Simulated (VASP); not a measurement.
The system is HfSiO4.

```
Hf Si O
1.0
    -3.28625    3.28625    2.98160
     3.28625   -3.28625    2.98160
     3.28625    3.28625   -2.98160
Hf Si O
2 2 8
Direct
  0.00000 0.00000 0.00000
  0.75000 0.25000 0.50000
  0.50000 0.50000 0.00000
  0.25000 0.75000 0.50000
  0.68020 0.49570 0.81550
  0.24570 0.93020 0.31550
  0.68020 0.86470 0.18450
  0.61470 0.93020 0.68450
  0.06980 0.38530 0.31550
  0.50430 0.31980 0.18450
  0.06980 0.75430 0.68450
  0.13530 0.31980 0.81550
```

```yaml
Program: VASP 6.6.1
Task: relaxation of cell and atoms
Functional: revPBE
Potentials_or_basis: VASP PAW PBE potentials, release 64 (Hf_pv, Si, O)
Cutoff: 600 eV
k_mesh: 6 × 6 × 6
Occupations: fermi-dirac, width 0.05 eV
Spin: no spin polarisation
```

At the start: pressure 8.8 GPa; volume 10.73 Å³/atom.

Task: Where does the relaxation end?

Result: Over 14 steps the energy falls by 10.9 meV/atom and the volume is 11.12 Å³/atom (+3.6 %); space group I4_1/amd (No. 141, to 0.1 Å) before and after.

Step by step:
| step | energy change (eV) | largest force (eV/Å) | pressure (GPa) | volume (Å³) |
| --- | --- | --- | --- | --- |
| 1 | 0.0000 | 0.5188 | 8.79 | 128.80 |
| 2 | 0.2387 | 1.2955 | -11.22 | 140.09 |
| 3 | -0.1228 | 0.2496 | 0.55 | 132.78 |
| 4 | -0.1228 | 0.2358 | 0.70 | 132.70 |
| 5 | -0.1270 | 0.1693 | -0.50 | 133.85 |
| 6 | -0.1298 | 0.0463 | -0.12 | 133.40 |
| 7 | -0.1297 | 0.0448 | -0.02 | 133.38 |
| 8 | -0.1305 | 0.0315 | 0.06 | 133.37 |
| 9 | -0.1310 | 0.0130 | 0.18 | 133.36 |
| 10 | -0.1310 | 0.0252 | -0.23 | 133.60 |
| 11 | -0.1311 | 0.0102 | -0.02 | 133.48 |
| 12 | -0.1311 | 0.0110 | -0.03 | 133.48 |
| 13 | -0.1311 | 0.0100 | -0.01 | 133.49 |
| 14 | -0.1311 | 0.0043 | -0.02 | 133.49 |

Final structure:
```xyz
12
Lattice="-3.3285 3.3285 3.0122 3.3285 -3.3285 3.0122 3.3285 3.3285 -3.0122" Properties=species:S:1:pos:R:3 pbc="T T T"
Hf    3.3285   -3.3285    3.0122
Hf    0.0000    3.3285    1.5061
Si    0.0000    0.0000    3.0122
Si    3.3285    0.0000    1.5061
O     2.1010    3.3285    1.0930
O     3.3285   -1.2275    2.5991
O     1.2275    0.0000    4.1052
O     3.3285    1.2275    2.5991
O     2.1010    0.0000    0.4131
O     0.0000    1.2275    1.9191
O     4.5560    0.0000    0.4131
O     3.3285    2.1010   -1.0930
```

Caveat: the PAW data sets were made with another functional, which shifts forces and pressure a little.

Time and hardware: the revPBE cell relaxation behind this (12 atoms in its input) took 13 min of wall time on one MPI rank of Intel Xeon 6975P-C (Granite Rapids). Command: `mpirun -np 1 vasp_std > vasp.out`. The host was shared with other jobs.
